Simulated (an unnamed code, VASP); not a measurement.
## KNaHCl: VASP beside the unnamed code

```xyz
8
Lattice="4.4782 0.0000 0.0000 0.0000 4.4782 0.0000 0.0000 0.0000 9.7941" Properties=species:S:1:pos:R:3 pbc="T T T"
K     0.0000    2.2391    3.2261
K     2.2391    0.0000    6.5680
Na    0.0000    2.2391    9.2064
Na    2.2391    0.0000    0.5877
H     0.0000    0.0000    0.0000
H     2.2391    2.2391    0.0000
Cl    0.0000    2.2391    6.4059
Cl    2.2391    0.0000    3.3882
```

Alike in both runs: functional PBE; k mesh 6 × 6 × 4; no spin polarisation.

The unnamed code relaxed the structure, and its values are those at the end. VASP's run is a single point on that final structure, the one shown.

|  | VASP | unnamed code |
| --- | --- | --- |
| version | VASP 6.6.1 | unnamed code |
| potentials or method | VASP PAW PBE potentials, release 64 (K_sv, Na_pv, H, Cl) | scalar-relativistic, plane waves, PAW |
| plane-wave cutoff (eV) | 520 | 420 |
| occupations | gaussian, width 0.01 eV | fixed |
| valence electrons in the cell | 48 | 52 |

|  | VASP | unnamed code | unnamed code less VASP |
| --- | --- | --- | --- |
| gap on the k mesh at the Fermi level (eV) | 2.03 | 2.03 | +0.001 |
| least direct gap on the mesh (eV) | 2.03 | 2.03 | +0.001 |
| pressure (GPa) | 0.0 | 0.0 | 0.00 |

VASP's potentials hold 48 valence electrons a cell and the unnamed code's 52, so a difference there can come from the potentials and not from the codes.

Time and hardware:

- unnamed code: 20 s of wall time on 3 threads of an Arm Neoverse V1, started by `dft run input.yaml --threads 3 --pin off --max-ram 7680MiB --backend cpu --events-out ev --progress --plain --runs-dir out`.

Each run was timed once on a host shared with other jobs, which can slow it. The unnamed code's time covers its whole relaxation, of 5 steps. The unnamed code was a development build.
